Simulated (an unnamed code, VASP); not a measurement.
## PbI2 in VASP and in the unnamed code

```
Pb I
1.0
     4.55500    0.00000    0.00000
    -2.27750    3.94475    0.00000
     0.00000    0.00000    6.97700
Pb I
1 2
Direct
  0.00000 0.00000 0.00000
  0.33333 0.66667 0.26500
  0.66033 0.32066 0.73500
```

Alike in both runs: task single point; functional LDA; k mesh 6 × 6 × 4; no spin polarisation.

|  | VASP | unnamed code |
| --- | --- | --- |
| version | VASP 6.6.1 | unnamed code |
| potentials or method | VASP PAW LDA potentials, release 64 (Pb_d, I), cutoff 500 eV | plane waves, PAW |
| occupations | gaussian, width 0.01 eV | fixed |
| valence electrons in the cell | 28 | 48 |

```tsv
	VASP	unnamed code	unnamed code less VASP
rms of the force components (eV/Å)	0.043	0.046	+0.0035
```

LDA's correlation is that of Perdew and Zunger in VASP and of Perdew and Wang (1992) in the unnamed code. Atom by atom the forces differ by 0.006 eV/Å (rms over components). VASP's potentials hold 28 valence electrons a cell and the unnamed code's 48, so a difference there can come from the potentials and not from the codes.

Neither program's run includes spin-orbit coupling.
